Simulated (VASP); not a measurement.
# W14S27 (a cell with a defect) in VASP: a series of runs, part 2 of 2

VASP 6.6.1. Earlier steps stand in the parts before.

### 3 Single point, PBEsol, collinear spin (atoms taken out, then relaxed in part)

Contents of INCAR:

```
PREC     = Accurate       # precision mode
ENCUT    = 520            # plane-wave cutoff, eV
EDIFF    = 1E-6           # SCF threshold, eV
ISMEAR   = 0              # smearing method
SIGMA    = 0.01           # smearing width, eV
LREAL    = Auto         
LASPH    = T              # aspherical terms in the spheres
NELM     = 150            # most SCF steps
ALGO     = Normal         # electronic algorithm
ISIF     = 2              # what is computed and relaxed
LWAVE    = F              # write WAVECAR
LCHARG   = F              # write CHGCAR
ISPIN    = 2              # spin polarisation
MAGMOM   = 0 0 0 0 0 0 0 0.333 0.333 0 0 0 0.333 0 0 0 0 0 0 0 0 0 0 0 0 0 0 0 0 0 0 0 0 0 0 0 0 0 0 0 0 # initial moments
LORBIT   = 11             # projections on sites
LMAXMIX  = 4              # l up to which the mixer works
GGA      = PS             # functional
NELECT   = 359.0        
NBANDS   = 209            # bands
LUSENCCL = F
```

Contents of KPOINTS:

```
regular mesh
0
Gamma
  2 2 2
```

Contents of POSCAR:

```
W14S27
1.0
    6.2921674577     -5.4491768533      0.0000000000
   -7.8652093135     -2.7245884366      0.0000000000
    0.0000000000      0.0000000000    -12.7046047228
W S
14 27
Direct
    0.3329141158      0.6661763359      0.7505309596
    0.9045594789      0.5233603304      0.7501324701
    0.4756863656      0.3803589956      0.7501596706
    0.0475314677      0.2374833257      0.7501409912
    0.6188809754      0.0945777266      0.7501227406
    0.1902396351      0.9519756941      0.7500940030
    0.7616254542      0.8092719790      0.7500596223
    0.5102040964      0.6163759011      0.2502726050
    0.1062121943      0.4770042783      0.2484256522
    0.6670791856      0.3337186064      0.2530260804
    0.2380814557      0.1908554864      0.2504126179
    0.8075223395      0.0472951765      0.2513266418
    0.3817325629      0.9014242035      0.2464970245
    0.9547918414      0.7614886134      0.2513589750
    0.9164088575      0.5252402181      0.3736505529
    0.4711841674      0.3846911576      0.3750682358
    0.0523310189      0.2418716594      0.3744969924
    0.6119253974      0.0860563939      0.3742760379
    0.1945661677      0.9487797851      0.3733364267
    0.7532263779      0.8055078952      0.3729122416
    0.5236853779      0.6184930255      0.8738180912
    0.0946119553      0.4753546537      0.8738462385
    0.6663292999      0.3327630849      0.8736132392
    0.2378582782      0.1898337590      0.8737860138
    0.8094467088      0.0472136200      0.8737442643
    0.3807587657      0.9045676099      0.8738085931
    0.9520280396      0.7614980748      0.8736524402
    0.3326990920      0.6675484293      0.1226002898
    0.9061365411      0.5221150273      0.1294541242
    0.4794361878      0.3840286774      0.1289421042
    0.0458138899      0.2374281858      0.1269542932
    0.6186830633      0.0982220197      0.1278975203
    0.1904988494      0.9525418594      0.1265386366
    0.7580570627      0.8052724052      0.1294282297
    0.5232111800      0.6185539527      0.6267377846
    0.0951086942      0.4756868152      0.6267232493
    0.6663293789      0.3327083979      0.6266057923
    0.2378771474      0.1899720343      0.6264672845
    0.8093960116      0.0473070905      0.6264163286
    0.3806719576      0.9041788747      0.6266636139
    0.9521771123      0.7614574144      0.6264854358
```

Potentials or basis: VASP PAW PBE potentials, release 64 (W_sv, S).

On the command line:

```bash
> cat potpaw_PBE.64/W_sv/POTCAR potpaw_PBE.64/S/POTCAR > POTCAR
> mpirun -np 1 vasp_std > vasp.out
```

OUTCAR:

```text
PREC = Accurate
   ENCUT = 520
   EDIFF = 1E-6
   ISMEAR = 0
   LREAL = Auto
   LASPH = T
   NELM = 150
   ISIF = 2
   ISPIN = 2
   LORBIT = 11
   GGA = PS
   NELECT = 359.0

 ion  position               nearest neighbor table
   1  0.333  0.666  0.751-  26 2.40  22 2.40  21 2.40  35 2.40  36 2.40  40 2.40   2 3.14   5 3.15
                             6 3.15   4 3.15   3 3.15   7 3.15
   2  0.905  0.523  0.750-  36 2.40  23 2.40  27 2.40  22 2.40  37 2.40  41 2.40   1 3.14   6 3.15
                             5 3.15   4 3.15   7 3.15   3 3.15
   3  0.476  0.380  0.750-  24 2.40  35 2.40  38 2.40  23 2.40  21 2.40  37 2.40   4 3.14   6 3.14
                             1 3.15   2 3.15   7 3.15   5 3.15
   4  0.048  0.237  0.750-  36 2.40  38 2.40  25 2.40  24 2.40  39 2.40  22 2.40   3 3.14   6 3.14
                             7 3.14   1 3.15   5 3.15   2 3.15
[... 3485 lines left out ...]
     -4.71630     -4.53786     -7.96151        -0.001458      0.000654      0.021571
      0.00224     -7.26324     -7.95925        -0.000575     -0.000904      0.020583
 -----------------------------------------------------------------------------------
    total drift:                                0.004037      0.002661     -0.004895

  FREE ENERGIE OF THE ION-ELECTRON SYSTEM (eV)
  ---------------------------------------------------
  free  energy   TOTEN  =      -338.7769503970 eV

  energy  without entropy=     -338.7769039608  energy(sigma->0) =     -338.77692718

 total charge

# of ion       s       p       d       tot
------------------------------------------
    1        2.326   6.340   3.429  12.095
    2        2.326   6.340   3.428  12.094
    3        2.326   6.340   3.429  12.095
    4        2.326   6.340   3.429  12.096
    5        2.326   6.341   3.429  12.095
    6        2.326   6.341   3.429  12.095
[... 33 lines left out ...]
   40        1.355   2.351   0.000   3.706
   41        1.355   2.350   0.000   3.705
--------------------------------------------------
tot         69.069 152.206  47.914 269.189

 magnetization (x)

# of ion       s       p       d       tot
------------------------------------------
    1       -0.000  -0.000   0.000   0.000
    2        0.000   0.000   0.001   0.001
    3        0.000   0.000   0.002   0.002
    4        0.000   0.000   0.001   0.001
    5        0.000   0.000   0.001   0.001
    6        0.000  -0.000   0.000   0.000
[... 33 lines left out ...]
   40       -0.000  -0.000   0.000  -0.000
   41        0.000  -0.000   0.000  -0.000
--------------------------------------------------
tot          0.005   0.023   0.154   0.182
```

OSZICAR:

```text
N       E                     dE             d eps       ncg     rms          rms(c)
DAV:   1     0.414774659763E+04    0.41477E+04   -0.19206E+05  7360   0.171E+03
DAV:   2     0.172321105269E+02   -0.41305E+04   -0.40206E+04  7584   0.481E+02
DAV:   3    -0.340309137102E+03   -0.35754E+03   -0.34994E+03  8016   0.132E+02
DAV:   4    -0.355635194547E+03   -0.15326E+02   -0.15171E+02  7792   0.262E+01
DAV:   5    -0.356301370110E+03   -0.66618E+00   -0.66362E+00  9032   0.515E+00    0.103E+02
DAV:   6    -0.341153458520E+03    0.15148E+02   -0.78352E+01  8232   0.208E+01    0.455E+01
DAV:   7    -0.339427844958E+03    0.17256E+01   -0.21887E+01  7568   0.906E+00    0.150E+01
DAV:   8    -0.338802155999E+03    0.62569E+00   -0.32044E+00  7848   0.493E+00    0.520E+00
DAV:   9    -0.338788512414E+03    0.13644E-01   -0.66081E-01  9080   0.164E+00    0.265E+00
DAV:  10    -0.338778342169E+03    0.10170E-01   -0.85689E-02  8408   0.795E-01    0.124E+00
DAV:  11    -0.338777930108E+03    0.41206E-03   -0.56886E-02  8672   0.648E-01    0.570E-01
DAV:  12    -0.338776653285E+03    0.12768E-02   -0.13377E-02  8616   0.353E-01    0.198E-01
DAV:  13    -0.338776718130E+03   -0.64844E-04   -0.17254E-03  8456   0.106E-01    0.102E-01
DAV:  14    -0.338776872691E+03   -0.15456E-03   -0.43115E-04  8224   0.546E-02    0.549E-02
DAV:  15    -0.338776935395E+03   -0.62704E-04   -0.16237E-04  8072   0.357E-02    0.281E-02
DAV:  16    -0.338776947688E+03   -0.12294E-04   -0.47031E-05  7920   0.183E-02    0.144E-02
DAV:  17    -0.338776949684E+03   -0.19960E-05   -0.77300E-06  7352   0.706E-03    0.735E-03
DAV:  18    -0.338776950397E+03   -0.71285E-06   -0.18240E-06  5192   0.390E-03
   1 F= -.33877695E+03 E0= -.33877693E+03  d E =-.464362E-04  mag=     0.2502
```

It took 4.6 min on 1 × NVIDIA H100 80GB with 1 thread of Intel Xeon 8481C, shared host; peak memory 2.6 GiB.

Results:

| Quantity | Value |
| --- | --- |
| Free energy | -338.7770 eV |
| Largest force | 0.027 eV/Å |
| Net moment | 0.25 μB per cell |
| Site moments | W +0.00, -0.00, +0.04, +0.02, +0.01, +0.09 (each value once); S +0.00, -0.00, +0.01 (each value once) μB |
| Valence electrons inside the program's atomic spheres | W 12.10, 12.09, 12.03, 12.05, 12.07, 12.08, 12.06 (each value once); S 3.71, 3.72, 3.70 (each value once) |

Forces in eV/Å, atoms in the order of the input:
```
W    0.000  0.000  0.001
W   -0.001 -0.001  0.000
W   -0.001  0.000  0.000
W    0.000  0.000  0.000
W    0.000  0.001 -0.001
W    0.001  0.000 -0.001
W    0.000  0.002  0.000
W    0.001  0.015  0.001
W    0.003 -0.018 -0.009
W    0.000  0.000  0.000
W    0.004 -0.003 -0.002
W   -0.001  0.004  0.000
W   -0.004  0.016 -0.004
W   -0.001  0.001 -0.001
S   -0.002  0.000 -0.026
S    0.001 -0.001 -0.025
S    0.000  0.003 -0.025
S    0.002 -0.003 -0.024
S   -0.001 -0.001 -0.027
S    0.004 -0.003 -0.025
S    0.000  0.000 -0.021
S    0.002  0.001 -0.021
S    0.000  0.001 -0.022
S   -0.001  0.001 -0.021
S    0.001 -0.001 -0.020
S   -0.001  0.001 -0.021
S   -0.001 -0.001 -0.021
S   -0.001 -0.002  0.026
S    0.001  0.001  0.025
S   -0.005 -0.002  0.020
S   -0.001  0.000  0.024
S    0.003 -0.007  0.023
S    0.001 -0.001  0.023
S   -0.002 -0.003  0.023
S    0.000 -0.001  0.022
S    0.001  0.000  0.021
S    0.000  0.000  0.022
S    0.000  0.001  0.021
S    0.000 -0.001  0.020
S   -0.001  0.001  0.022
S   -0.001 -0.001  0.021
```

Levels at points of the mesh, in eV from the Fermi level:
Spin up:
```tsv
k point	band 177	band 178	band 179	band 180	band 181	band 182	band 183	band 184
(0.00, 0.00, 0.00)	-1.96	-1.57	-1.03	0.06	0.21	0.25	0.26	0.29
(0.50, 0.00, 0.00)	-1.74	-1.65	-1.58	-0.05	0.12	0.28	0.31	0.37
(0.00, 0.50, 0.00)	-1.77	-1.65	-1.56	-0.05	0.16	0.28	0.31	0.38
(0.50, 0.50, 0.00)	-1.75	-1.65	-1.52	-0.15	0.18	0.28	0.31	0.37
(0.00, 0.00, 0.50)	-1.88	-1.47	-1.14	0.10	0.33	0.36	0.41	0.42
(0.50, 0.00, 0.50)	-1.74	-1.64	-1.57	-0.04	0.25	0.38	0.41	0.44
(0.00, 0.50, 0.50)	-1.75	-1.64	-1.55	0.04	0.18	0.38	0.41	0.46
(0.50, 0.50, 0.50)	-1.74	-1.63	-1.52	-0.12	0.26	0.39	0.41	0.46
```
Spin down:
```
           k point  band 176  band 177  band 178  band 179  band 180  band 181  band 182  band 183
(0.00, 0.00, 0.00)     -2.12     -1.95     -1.54     -1.02      0.12      0.22      0.25      0.26
(0.50, 0.00, 0.00)     -1.78     -1.72     -1.65     -1.55      0.02      0.13      0.28      0.31
(0.00, 0.50, 0.00)     -1.80     -1.74     -1.64     -1.54     -0.02      0.18      0.28      0.32
(0.50, 0.50, 0.00)     -1.76     -1.73     -1.63     -1.50     -0.09      0.19      0.28      0.31
(0.00, 0.00, 0.50)     -1.95     -1.87     -1.46     -1.12      0.17      0.34      0.36      0.42
(0.50, 0.00, 0.50)     -1.78     -1.72     -1.63     -1.54      0.03      0.26      0.39      0.41
(0.00, 0.50, 0.50)     -1.79     -1.73     -1.63     -1.53      0.09      0.21      0.38      0.41
(0.50, 0.50, 0.50)     -1.75     -1.73     -1.61     -1.50     -0.06      0.28      0.39      0.41
```

Caveat: the k points lie up to 0.44 Å⁻¹ apart; the cell carries a net charge on a neutralising background, which shifts energy and pressure; the cell differs from its parent crystal (atoms taken out, then relaxed in part); the cell is charged against a uniform background, so pressure and absolute levels hang on convention; the PAW data sets were made with another functional, which shifts forces and pressure a little; spin-orbit coupling is left out, which moves the levels of the heavy elements.

### 4 Single point, PBEsol, collinear spin (atoms taken out, then relaxed in part)

Contents of INCAR:

```
SYSTEM = W14S27
  PREC = Accurate
  ENCUT = 520
  EDIFF = 1E-6
  ISMEAR = 0
  SIGMA = 0.01
  LREAL = Auto
  LASPH = .TRUE.
  NELM = 150
  ALGO = Normal
  ISIF = 2
  LWAVE = .FALSE.
  LCHARG = .FALSE.
  ISPIN = 2
  MAGMOM = 0 0 0 0 0 0 0 1 1 0 0 0 1 0 0 0 0 0 0 0 0 0 0 0 0 0 0 0 0 0 0 0 0 0 0 0 0 0 0 0 0
  LORBIT = 11
  LMAXMIX = 4
  GGA = PS
  NELECT = 359.0
  NBANDS = 209
  LUSENCCL = .FALSE.
```

Contents of KPOINTS:

```
regular mesh
0
G
  2 2 2
  0 0 0
```

POSCAR is that of step 3.

On the command line:

```bash
> cat potpaw_PBE.64/W_sv/POTCAR potpaw_PBE.64/S/POTCAR > POTCAR
> mpirun -np 1 vasp_std > vasp.out
```

Run time: 5.2 min. Hardware: 1 × NVIDIA H100 80GB with 1 thread of Intel Xeon 8481C, shared host; peak memory 2.6 GiB.

It converged, with:

| Property | Result |
| --- | --- |
| Free energy | -338.7770 eV |
| Largest force | 0.027 eV/Å |
| Net moment | 0.25 μB per cell |
| Site moments | W +0.00, -0.00, +0.04, +0.02, +0.01, +0.09 (each value once); S +0.00, -0.00, +0.01 (each value once) μB |
| Valence electrons inside the program's atomic spheres | W 12.10, 12.09, 12.03, 12.05, 12.07, 12.08, 12.06 (each value once); S 3.71, 3.72, 3.70 (each value once) |

Forces in eV/Å, atoms in the order of the input:
```
W    0.000  0.000  0.001
W   -0.001 -0.001  0.000
W   -0.001  0.000  0.000
W    0.000  0.000  0.000
W    0.000  0.001 -0.001
W    0.001  0.000  0.000
W    0.000  0.002  0.000
W    0.001  0.015  0.001
W    0.003 -0.018 -0.010
W    0.000  0.000  0.000
W    0.004 -0.003 -0.002
W   -0.001  0.004  0.000
W   -0.004  0.016 -0.004
W   -0.001  0.001 -0.001
S   -0.002  0.000 -0.026
S    0.001 -0.001 -0.025
S    0.000  0.003 -0.025
S    0.002 -0.003 -0.024
S   -0.001 -0.001 -0.027
S    0.004 -0.003 -0.025
S    0.000  0.000 -0.021
S    0.002  0.001 -0.021
S    0.000  0.001 -0.022
S   -0.001  0.001 -0.021
S    0.001 -0.001 -0.020
S   -0.001  0.001 -0.021
S   -0.001 -0.001 -0.021
S   -0.001 -0.002  0.026
S    0.001  0.001  0.025
S   -0.005 -0.002  0.020
S   -0.001  0.001  0.024
S    0.003 -0.007  0.023
S    0.000 -0.001  0.023
S   -0.002 -0.003  0.023
S    0.000 -0.001  0.022
S    0.001  0.000  0.021
S    0.000  0.000  0.022
S    0.000  0.001  0.021
S    0.000 -0.001  0.020
S   -0.001  0.001  0.022
S   -0.001 -0.001  0.021
```

Levels at points of the mesh, in eV from the Fermi level:
Spin up:
```
           k point  band 176  band 177  band 178  band 179  band 180  band 181  band 182  band 183  band 184  band 185
(0.00, 0.00, 0.00)     -2.13     -1.96     -1.57     -1.03      0.06      0.21      0.25      0.26      0.29      0.36
(0.50, 0.00, 0.00)     -1.79     -1.74     -1.65     -1.58     -0.05      0.12      0.28      0.31      0.37      0.51
(0.00, 0.50, 0.00)     -1.83     -1.77     -1.65     -1.56     -0.05      0.16      0.28      0.31      0.38      0.50
(0.50, 0.50, 0.00)     -1.77     -1.75     -1.65     -1.52     -0.15      0.18      0.28      0.31      0.37      0.51
(0.00, 0.00, 0.50)     -1.96     -1.88     -1.47     -1.14      0.10      0.33      0.36      0.41      0.42      0.42
(0.50, 0.00, 0.50)     -1.79     -1.74     -1.64     -1.57     -0.04      0.25      0.38      0.41      0.44      0.48
(0.00, 0.50, 0.50)     -1.83     -1.75     -1.64     -1.55      0.04      0.18      0.38      0.41      0.46      0.47
(0.50, 0.50, 0.50)     -1.76     -1.74     -1.63     -1.52     -0.12      0.26      0.39      0.41      0.46      0.49
```
Spin down:
| k point | band 176 | band 177 | band 178 | band 179 | band 180 | band 181 | band 182 | band 183 |
| --- | --- | --- | --- | --- | --- | --- | --- | --- |
| (0.00, 0.00, 0.00) | -2.12 | -1.95 | -1.54 | -1.02 | 0.12 | 0.22 | 0.25 | 0.26 |
| (0.50, 0.00, 0.00) | -1.78 | -1.72 | -1.65 | -1.55 | 0.02 | 0.13 | 0.28 | 0.31 |
| (0.00, 0.50, 0.00) | -1.80 | -1.74 | -1.64 | -1.54 | -0.02 | 0.18 | 0.28 | 0.32 |
| (0.50, 0.50, 0.00) | -1.76 | -1.73 | -1.63 | -1.50 | -0.09 | 0.19 | 0.28 | 0.31 |
| (0.00, 0.00, 0.50) | -1.95 | -1.87 | -1.46 | -1.12 | 0.17 | 0.34 | 0.36 | 0.42 |
| (0.50, 0.00, 0.50) | -1.78 | -1.72 | -1.63 | -1.54 | 0.03 | 0.26 | 0.39 | 0.41 |
| (0.00, 0.50, 0.50) | -1.79 | -1.73 | -1.63 | -1.53 | 0.09 | 0.21 | 0.38 | 0.41 |
| (0.50, 0.50, 0.50) | -1.75 | -1.73 | -1.61 | -1.50 | -0.06 | 0.28 | 0.39 | 0.41 |

Caveat: the k points lie up to 0.44 Å⁻¹ apart; the cell carries a net charge on a neutralising background, which shifts energy and pressure; the cell differs from its parent crystal (atoms taken out, then relaxed in part); the cell is charged against a uniform background, so pressure and absolute levels hang on convention; the PAW data sets were made with another functional, which shifts forces and pressure a little; spin-orbit coupling is left out, which moves the levels of the heavy elements.
